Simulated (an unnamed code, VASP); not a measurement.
# Ca: VASP beside the unnamed code

```
Ca
1.0
     0.00000    3.95834    3.95834
     3.95834    0.00000    3.95834
     3.95834    3.95834    0.00000
Ca
2
Direct
  0.87500 0.87500 0.87500
  0.12500 0.12500 0.12500
```

Change from the starting cell: volume scaled by 0.78, LAPW.

Alike in both runs: task single point; functional PBE; k mesh 10 × 10 × 10; occupations fermi-dirac, width 0.08 eV; no spin polarisation.

|  | VASP | unnamed code |
| --- | --- | --- |
| version | VASP 6.6.1 | unnamed code |
| potentials or method | VASP PAW PBE potentials, release 64 (Ca_sv), cutoff 520 eV | all-electron LAPW, scalar-relativistic |

```tsv
	VASP	unnamed code	unnamed code less VASP
pressure (GPa)	1.4	1.4	0.00
```

The unnamed code ran all-electron here, and VASP with PAW potentials.

Cost of the runs:

|  | VASP | unnamed code |
| --- | --- | --- |
| wall time | not given | 8.1 s |
| run on | 1 core | 1 thread |
| processor | Intel Xeon 8259CL | Arm Neoverse V1 |
| launch command | `mpirun -np 1 vasp_std > vasp.out` | `dft run input.yaml --threads 1 --pin off --max-ram 2048MiB --backend cpu --events-out ev --progress --plain --runs-dir out` |

Each run was timed once on a host shared with other jobs, which can slow it. A run may also have computed things that aren't shown. The unnamed code was a development build. These times show the scale of the cost.
